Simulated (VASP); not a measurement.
# InP (F-43m) in VASP: single point with PBE

Aim: the single point of InP with PBE.

Program: VASP 6.6.1. These are calculated values, not measurements. Logs are shortened: lines on timing, memory, paths and dates and some standing lists are left out, and cuts for length are marked.

### 1 The cell of the first run

Symmetry: F-43m, No. 216, cubic system. Conventional cell: a = 5.960 Å, b = 5.960 Å, c = 5.960 Å, α = 90.00°, β = 90.00°, γ = 90.00°. In (site symmetry -43m) has 4 P at 2.58 Å within 3.4 Å. P (site symmetry -43m) has 4 In at 2.58 Å within 3.4 Å.

### 2 Single point, PBE

INCAR

```
PREC = Accurate ; ENCUT = 500
EDIFF = 1E-6 ; ISMEAR = 0
SIGMA = 0.02 ; LREAL = False
LASPH = True ; NELM = 120
ALGO = Normal ; ISIF = 2
LWAVE = False ; LCHARG = True
GGA = PE ; LELF = True
LVHAR = True ; NBANDS = 16
GGA_COMPAT = False
```

KPOINTS

```
regular mesh
0
Gamma
  8 8 8
```

POSCAR

```
InP
1.0
    0.0000000000      2.9799785065      2.9799785065
    2.9799785065      0.0000000000      2.9799785065
    2.9799785065      2.9799785065      0.0000000000
In P
1 1
Direct
    0.0000000000      0.0000000000      0.0000000000
    0.2500000000      0.2500000000      0.2500000000
```

Potentials or basis: VASP PAW PBE potentials, release 64 (In_d, P).

Launch:

```sh
> cat potpaw_PBE.64/In_d/POTCAR potpaw_PBE.64/P/POTCAR > POTCAR
> mpirun -np 1 vasp_std > vasp.out
```

OUTCAR:

```text
PREC = Accurate
   ENCUT = 500
   EDIFF = 1E-6
   ISMEAR = 0
   LREAL = False
   LASPH = True
   NELM = 120
   ISIF = 2
   GGA = PE

 ion  position               nearest neighbor table
   1  0.000  0.000  0.000-   2 2.58   2 2.58   2 2.58   2 2.58
   2  0.250  0.250  0.250-   1 2.58   1 2.58   1 2.58   1 2.58

  LATTYP: Found a face centered cubic cell.
 ALAT       =     5.9599570130

  Lattice vectors:

 A1 = (   0.0000000000,   2.9799785065,   2.9799785065)
 A2 = (   2.9799785065,   0.0000000000,   2.9799785065)
 A3 = (   2.9799785065,   2.9799785065,   0.0000000000)

Analysis of symmetry for initial positions (statically):
=====================================================================
 Subroutine PRICEL returns:
 Original cell was already a primitive cell.

 Routine SETGRP: Setting up the symmetry group for a
 face centered cubic supercell.

 Subroutine GETGRP returns: Found 24 space group operations
 (whereof 24 operations were pure point group operations)
 out of a pool of 48 trial point group operations.

The static configuration has the point symmetry T_d .

Analysis of symmetry for dynamics (positions and initial velocities):
=====================================================================
 Subroutine PRICEL returns:
 Original cell was already a primitive cell.

 Routine SETGRP: Setting up the symmetry group for a
 face centered cubic supercell.

 Subroutine GETGRP returns: Found 24 space group operations
 (whereof 24 operations were pure point group operations)
 out of a pool of 48 trial point group operations.

The dynamic configuration has the point symmetry T_d .

 Subroutine INISYM returns: Found 24 space group operations
 (whereof 24 operations are pure point group operations),
 and found     1 'primitive' translations

----------------------------------------------------------------------------------------

                                     Primitive cell

  volume of cell :      52.9260

  direct lattice vectors                    reciprocal lattice vectors
     0.000000000  2.979978507  2.979978507    -0.167786445  0.167786445  0.167786445
     2.979978507  0.000000000  2.979978507     0.167786445 -0.167786445  0.167786445
     2.979978507  2.979978507  0.000000000     0.167786445  0.167786445 -0.167786445

  length of vectors
     4.214326019  4.214326019  4.214326019     0.290614648  0.290614648  0.290614648

  position of ions in fractional coordinates (direct lattice)
     0.000000000  0.000000000  0.000000000
     0.250000000  0.250000000  0.250000000

  ion indices of the primitive-cell ions
   primitive index   ion index
                 1           1
                 2           2

----------------------------------------------------------------------------------------

 KPOINTS: regular mesh

Automatic generation of k-mesh.
 Grid dimensions read from file:
 generate k-points for:    8    8    8

 Generating k-lattice:

  Cartesian coordinates                     Fractional coordinates (reciprocal lattice)
    -0.020973306  0.020973306  0.020973306     0.125000000  0.000000000  0.000000000
     0.020973306 -0.020973306  0.020973306     0.000000000  0.125000000  0.000000000
     0.020973306  0.020973306 -0.020973306     0.000000000  0.000000000  0.125000000

  Length of vectors
     0.036326831  0.036326831  0.036326831

  Shift w.r.t. Gamma in fractional coordinates (k-lattice)
     0.000000000  0.000000000  0.000000000

 Subroutine IBZKPT returns following result:
 ===========================================

 Found     29 irreducible k-points:

 Following reciprocal coordinates:
            Coordinates               Weight
  0.000000  0.000000  0.000000      1.000000
  0.125000  0.000000  0.000000      8.000000
  0.250000  0.000000  0.000000      8.000000
  0.375000  0.000000  0.000000      8.000000
  0.500000  0.000000  0.000000      4.000000
  0.125000  0.125000  0.000000      6.000000
[... 16 lines left out ...]
  0.500000  0.250000  0.125000     48.000000
 -0.375000  0.250000  0.125000     24.000000
 [... further k-points ...]
   k-points           NKPTS =     29   k-points in BZ     NKDIM =     29   number of bands    NBANDS=     16
   number of dos      NEDOS =    301   number of ions     NIONS =      2
   total plane-waves  NPLWV =  32768
   dimension x,y,z NGX =    32 NGY =   32 NGZ =   32
   dimension x,y,z NGXF=    64 NGYF=   64 NGZF=   64
   ions per type =               1   1
   NGX,Y,Z   is equivalent  to a cutoff of  12.62, 12.62, 12.62 a.u.
   NGXF,Y,Z  is equivalent  to a cutoff of  25.25, 25.25, 25.25 a.u.
 SYSTEM =  unknown system
   PREC   = accura    normal or accurate (medium, high low for compatibility)
   ISTART =      0    job   : 0-new  1-cont  2-samecut
   ICHARG =      2    charge: 1-file 2-atom 10-const
   ISPIN  =      1    spin polarized calculation?
   LNONCOLLINEAR =      F non collinear calculations
   LSORBIT =      F    spin-orbit coupling
   LASPH  =      T    aspherical Exc in radial PAW
   ENCUT  =  500.0 eV  36.75 Ry    6.06 a.u.   7.68  7.68  7.68*2*pi/ulx,y,z
   NELM   =    120;   NELMIN=  2; NELMDL= -5     # of ELM steps
   EDIFF  = 0.1E-05   stopping-criterion for ELM
   LREAL  =      F    real-space projection
   EDIFFG = 0.1E-04   stopping-criterion for IOM
   NSW    =      0    number of steps for IOM
   IBRION =     -1    ionic relax: 0-MD 1-quasi-New 2-CG
   NFREE  =      0    steps in history (QN), initial steepest desc. (CG)
   ISIF   =      2    stress and relaxation
   ISYM   =      2    0-nonsym 1-usesym 2-fastsym
   POTIM  = 0.5000    time-step for ionic-motion
   TEBEG  =    0.0;   TEEND  =   0.0 temperature during run
   PSTRESS=    0.0 pullay stress
   NELECT =      18.0000    total number of electrons
   NUPDOWN=      -1.0000    fix difference up-down
   EMIN   =  10.00;   EMAX   =-10.00  energy-range for DOS
   EFERMI =   0.00;   METHOD = LEGACY
   ISMEAR =     0;   SIGMA  =   0.02  broadening in eV -4-tet -1-fermi 0-gaus
   EFERMI_NEDOS =   21; number of points for ismear=-14 and -15
   IALGO  =     38    algorithm
   IMIX   =      4    mixing-type and parameters
     AMIX     =   0.40;   BMIX     =  1.00
     AMIX_MAG =   1.60;   BMIX_MAG =  1.00
  volume/ion in A,a.u.               =      26.46       178.58
  Fermi-wavevector in a.u.,A,eV,Ry     =   1.142727  2.159441 17.766832  1.305825
  Thomas-Fermi vector in A             =   2.279424
   LORBIT       =      0    0 simple, 1 ext, 2 COOP (PROOUT), +10 PAW based schemes
   GGA     = PE    functional components
   LHFCALC =     F    Hartree Fock is set to
   AEXX    =    0.0000 exact exchange contribution
   IVDW    =     0    specifies the selected vdW correction
   LEPSILON=     F    determine dielectric tensor
   LRPA    =     F    only Hartree local field effects (RPA)
 non-spin polarized calculation
 Gauss-broadening in eV      SIGMA  =   0.02
  energy-cutoff  :      500.00
  volume of cell :       52.93
 maximum number of plane-waves:      1363
   NGX = 15   NGY = 15   NGZ = 15

 number of electron      18.0000005 magnetization

 Free energy of the ion-electron system (eV)
  ---------------------------------------------------
  ext. energy  EPLUGINS =         0.00000000
  ---------------------------------------------------
  free energy    TOTEN  =        -8.40624877 eV

  energy without entropy =       -8.40624877  energy(sigma->0) =       -8.40624877

 E-fermi :   4.7563     XC(G=0):  -9.0621

 val. band max:        4.6548725574   @ k =   0.0000   0.0000   0.0000
 cond. band min:       5.0923987631   @ k =   0.0000   0.0000   0.0000
 fundamental gap:      0.4375262057
 Fermi energy:         4.7562701643

 k-point     1 :       0.0000    0.0000    0.0000
  band No.  band energies     occupation
      1      -9.4409      2.00000
      2      -9.4409      2.00000
      3      -9.4409      2.00000
      4      -9.3125      2.00000
      5      -9.3125      2.00000
      6      -6.5304      2.00000
[... 8 lines left out ...]
     15      14.0230      0.00000
     16      14.0230      0.00000

 k-point     2 :       0.1250    0.0000    0.0000
  band No.  band energies     occupation
      1      -9.4560      2.00000
      2      -9.4346      2.00000
      3      -9.4346      2.00000
      4      -9.3124      2.00000
      5      -9.3124      2.00000
      6      -6.3660      2.00000
[... 8 lines left out ...]
     15      13.4156      0.00000
     16      13.7765      0.00000

 k-point     3 :       0.2500    0.0000    0.0000
  band No.  band energies     occupation
      1      -9.4910      2.00000
      2      -9.4213      2.00000
      3      -9.4213      2.00000
      4      -9.3102      2.00000
      5      -9.3102      2.00000
      6      -5.9079      2.00000
[... 8 lines left out ...]
     15      13.1962      0.00000
     16      13.6878      0.00000

 k-point     4 :       0.3750    0.0000    0.0000
  band No.  band energies     occupation
      1      -9.5244      2.00000
      2      -9.4112      2.00000
      3      -9.4112      2.00000
      4      -9.3046      2.00000
      5      -9.3045      2.00000
      6      -5.3029      2.00000
[... 8 lines left out ...]
     15      14.0780      0.00000
     16      14.0780      0.00000

 k-point     5 :       0.5000    0.0000    0.0000
  band No.  band energies     occupation
      1      -9.5379      2.00000
      2      -9.4081      2.00000
      3      -9.4081      2.00000
      4      -9.3011      2.00000
      5      -9.3011      2.00000
      6      -4.9666      2.00000
[... 8 lines left out ...]
     15      15.1743      0.00000
     16      15.1743      0.00000

 k-point     6 :       0.1250    0.1250    0.0000
  band No.  band energies     occupation
      1      -9.4676      2.00000
      2      -9.4285      2.00000
      3      -9.4285      2.00000
      4      -9.3174      2.00000
      5      -9.3082      2.00000
      6      -6.3115      2.00000
[... 8 lines left out ...]
     15      14.1569      0.00000
     16      14.1670      0.00000

 k-point     7 :       0.2500    0.1250    0.0000
  band No.  band energies     occupation
      1      -9.4964      2.00000
      2      -9.4170      2.00000
      3      -9.4144      2.00000
      4      -9.3208      2.00000
      5      -9.3039      2.00000
      6      -5.9505      2.00000
[... 8 lines left out ...]
     15      14.0563      0.00000
     16      14.8766      0.00000

 k-point     8 :       0.3750    0.1250    0.0000
  band No.  band energies     occupation
      1      -9.5254      2.00000
      2      -9.4083      2.00000
      3      -9.4029      2.00000
      4      -9.3178      2.00000
      5      -9.2996      2.00000
      6      -5.3802      2.00000
[... 8 lines left out ...]
     15      14.5277      0.00000
     16      14.6269      0.00000

 k-point     9 :       0.5000    0.1250    0.0000
  band No.  band energies     occupation
      1      -9.5414      2.00000
      2      -9.4047      2.00000
      3      -9.3991      2.00000
      4      -9.3097      2.00000
      5      -9.2995      2.00000
      6      -4.9034      2.00000
[... 8 lines left out ...]
     15      15.0815      0.00000
     16      15.2015      0.00000
[... 172 lines left out ...]
 k-point    19 :       0.5000    0.3750    0.0000
  band No.  band energies     occupation
      1      -9.5845      2.00000
      2      -9.3657      2.00000
      3      -9.3600      2.00000
      4      -9.3454      2.00000
      5      -9.2872      2.00000
      6      -4.4900      2.00000
[... 8 lines left out ...]
     15      15.4361      0.00000
     16      16.3971      0.00000

 k-point    20 :      -0.3750    0.3750    0.0000
  band No.  band energies     occupation
      1      -9.5721      2.00000
      2      -9.3792      2.00000
      3      -9.3655      2.00000
      4      -9.3340      2.00000
      5      -9.2953      2.00000
      6      -4.3850      2.00000
[... 8 lines left out ...]
     15      14.4415      0.00000
     16      17.2392      0.00000

 k-point    21 :       0.5000    0.5000    0.0000
  band No.  band energies     occupation
      1      -9.5964      2.00000
      2      -9.3538      2.00000
      3      -9.3533      2.00000
      4      -9.3533      2.00000
      5      -9.2831      2.00000
      6      -4.3691      2.00000
[... 8 lines left out ...]
     15      15.3846      0.00000
     16      16.3106      0.00000

 k-point    22 :       0.3750    0.2500    0.1250
  band No.  band energies     occupation
      1      -9.5234      2.00000
      2      -9.4050      2.00000
      3      -9.3997      2.00000
      4      -9.3247      2.00000
      5      -9.2997      2.00000
      6      -5.5272      2.00000
[... 8 lines left out ...]
     15      14.7073      0.00000
     16      16.0411      0.00000

 k-point    23 :       0.5000    0.2500    0.1250
  band No.  band energies     occupation
      1      -9.5433      2.00000
      2      -9.4005      2.00000
      3      -9.3875      2.00000
      4      -9.3214      2.00000
      5      -9.2994      2.00000
      6      -4.9760      2.00000
[... 8 lines left out ...]
     15      15.2759      0.00000
     16      15.9171      0.00000

 k-point    24 :      -0.3750    0.2500    0.1250
  band No.  band energies     occupation
      1      -9.5505      2.00000
      2      -9.4000      2.00000
      3      -9.3832      2.00000
      4      -9.3165      2.00000
      5      -9.3014      2.00000
      6      -4.6768      2.00000
[... 8 lines left out ...]
     15      15.2229      0.00000
     16      15.7942      0.00000

 [... further k-points ...]

------------------------ aborting loop because EDIFF is reached ----------------------------------------

  FORCE on cell =-STRESS in cart. coord.  units (eV):
  Direction    XX          YY          ZZ          XY          YZ          ZX
  --------------------------------------------------------------------------------------
  -------------------------------------------------------------------------------------
  Total       -0.0235259     -0.0235259     -0.0235259     -0.0000000      0.0000000      0.0000000
  in kB       -0.7121771     -0.7121771     -0.7121771     -0.0000000      0.0000000      0.0000000
  external PRESSURE =      -0.7121771 kB  Pullay stress =       0.0000000 kB

 VOLUME and BASIS-vectors are now :
 -----------------------------------------------------------------------------
  energy-cutoff  :      500.00
  volume of cell :       52.93
      direct lattice vectors                 reciprocal lattice vectors
     0.000000000  2.979978507  2.979978507    -0.167786445  0.167786445  0.167786445
     2.979978507  0.000000000  2.979978507     0.167786445 -0.167786445  0.167786445
     2.979978507  2.979978507  0.000000000     0.167786445  0.167786445 -0.167786445

 POSITION                                       TOTAL-FORCE (eV/Angst)
 -----------------------------------------------------------------------------------
      0.00000      0.00000      0.00000         0.000000      0.000000      0.000000
      1.48999      1.48999      1.48999        -0.000000     -0.000000     -0.000000
 -----------------------------------------------------------------------------------
    total drift:                               -0.000000     -0.000000     -0.000000

  FREE ENERGIE OF THE ION-ELECTRON SYSTEM (eV)
  ---------------------------------------------------
  free  energy   TOTEN  =        -8.4062487699 eV

  energy  without entropy=       -8.4062487699  energy(sigma->0) =       -8.40624877
```

Wall time 17 s (1 thread of Intel Xeon 8481C, shared host); peak memory 0.18 GiB.

What came out:

```yaml
Free_energy: -8.4062 eV
Pressure: -0.1 GPa
Band_gap_on_the_k_mesh: 0.44 eV
```

Caveat: semilocal functionals underestimate gaps, and a narrow one can read as zero; spin-orbit coupling is left out, which moves the levels of the heavy elements.
